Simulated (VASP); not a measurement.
Input of a VASP 6.6.1 run:

Contents of INCAR:

```
PREC = Accurate ; ENCUT = 700
EDIFF = 1E-7 ; ISMEAR = 0
SIGMA = 0.01 ; LREAL = F
LASPH = T ; NELM = 120
ALGO = Normal ; ISIF = 3
LWAVE = F ; LCHARG = F
GGA = PS ; IBRION = 2
NSW = 80 ; EDIFFG = -0.01
ISYM = -1 ; GGA_COMPAT = F
NELMIN = 4
```

File KPOINTS:

```
explicit points
24
Reciprocal
  0.12500000   0.12500000   0.16666667 2
  0.12500000   0.12500000   0.50000000 2
  0.12500000   0.12500000   0.83333333 2
  0.12500000   0.37500000   0.16666667 2
  0.12500000   0.37500000   0.50000000 2
  0.12500000   0.37500000   0.83333333 2
  0.12500000   0.62500000   0.16666667 2
  0.12500000   0.62500000   0.50000000 2
  0.12500000   0.62500000   0.83333333 2
  0.12500000   0.87500000   0.16666667 2
  0.12500000   0.87500000   0.50000000 2
  0.12500000   0.87500000   0.83333333 2
  0.37500000   0.12500000   0.16666667 2
  0.37500000   0.12500000   0.50000000 2
  0.37500000   0.12500000   0.83333333 2
  0.37500000   0.37500000   0.16666667 2
  0.37500000   0.37500000   0.50000000 2
  0.37500000   0.37500000   0.83333333 2
  0.37500000   0.62500000   0.16666667 2
  0.37500000   0.62500000   0.50000000 2
  0.37500000   0.62500000   0.83333333 2
  0.37500000   0.87500000   0.16666667 2
  0.37500000   0.87500000   0.50000000 2
  0.37500000   0.87500000   0.83333333 2
```

File POSCAR:

```
SrO
1.0
    4.2754662700      0.0000000000      0.0000000000
   -2.1377331300      3.7026624000      0.0000000000
    0.0000000000      0.0000000000      5.1555949900
Sr O
2 2
Direct
    0.3333333333      0.6666666667      0.9381277000
    0.6666666667      0.3333333333      0.4381277000
    0.3333333333      0.6666666667      0.4368723000
    0.6666666667      0.3333333333      0.9368723000
```

Potentials or basis: VASP PAW PBE potentials, release 64 (Sr_sv, O).

Launch:

```sh
$ cat potpaw_PBE.64/Sr_sv/POTCAR potpaw_PBE.64/O/POTCAR > POTCAR
$ mpirun -np 1 vasp_std > vasp.out
```

(1) Predict the relaxed volume.

(2) What does it give for the relaxed cell?

(3) Predict the space group after relaxing (to 0.1 Å).

(4) What does it give for the band gap on the k mesh?

Answers

(1) 19.97 Å³/atom.

(2) a = 4.246 Å, b = 4.246 Å, c = 5.116 Å, α = 90.00°, β = 90.00°, γ = 120.00°.

(3) P6_3/mmc (No. 194).

(4) 3.45 eV (least direct gap 3.70 eV).

Caveat: the PAW data sets were made with another functional, which shifts forces and pressure a little; a shifted mesh leaves out Γ, where band edges can lie.

Run time: the PBEsol cell relaxation behind this (4 atoms in its input) took 96 s of wall time on one MPI rank of Intel Xeon 6975P-C (Granite Rapids). The host was shared, so the time is rough.
